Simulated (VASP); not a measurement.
Wanted: the native input for a VASP 6.6.1 run.

| Quantity | Value |
| --- | --- |
| Task | relaxation of cell and atoms |
| Functional | PBE |
| Potentials or basis | VASP PAW PBE potentials, release 64 (Nb_sv, H) |
| Cutoff | 600 eV |
| k mesh | 24 × 24 × 20 |
| Occupations | gaussian, width 0.1 eV |
| Spin | no spin polarisation |
| Dipole correction | no |
| Further INCAR settings | ALGO = Normal; EDIFF = 1e-07; IBRION = 2; EDIFFG = -0.01; NSW = 100; ISIF = 3 |

The structure of NbH lies in POSCAR:

```
NbH
1.0
    2.9695081256      0.0000000000      0.0000000000
   -1.4847540628      2.5716694735      0.0000000000
    0.0000000000      0.0000000000      2.7371424009
Nb H
1 1
Direct
    0.6666666667      0.3333333333      0.5000000000
    0.3333333333      0.6666666667      0.0000000000
```

The cell was generated, and may not be a known phase.

One way to write it, as run:

INCAR

```
PREC = Accurate ; ENCUT = 600
EDIFF = 1E-7 ; ISMEAR = 0
SIGMA = 0.1 ; LREAL = F
LASPH = T ; NELM = 100
ALGO = Normal ; ISIF = 3
LWAVE = F ; LCHARG = F
GGA = PE ; IBRION = 2
NSW = 100 ; EDIFFG = -0.01
```

KPOINTS

```
regular mesh
0
Gamma
  24 24 20
```

Potentials or basis: VASP PAW PBE potentials, release 64 (Nb_sv, H).

The run is started by

```console
$ cat potpaw_PBE.64/Nb_sv/POTCAR potpaw_PBE.64/H/POTCAR > POTCAR
$ mpirun -np 1 vasp_std > vasp.out
```

It gave:

| Property | Result |
| --- | --- |
| Relaxed volume | 10.48 Å³/atom |
| Relaxed cell | a = 2.968 Å, b = 2.968 Å, c = 2.747 Å, α = 90.00°, β = 90.00°, γ = 120.00° |
| Space group after relaxing (to 0.1 Å) | P-6m2 (No. 187) |
| Energy gained by relaxing | 0.1 meV/atom |
| Ionic steps | 4 |
| Pressure after relaxing | 0.0 GPa |
| Band gap on the k mesh | zero (bands 7 and 8 overlap by 1.43 eV) |

Wall time 2.2 min on 1 thread of Intel(R) Xeon(R) 6975P-C (Granite Rapids), on a shared host, peak memory 0.32 GiB.
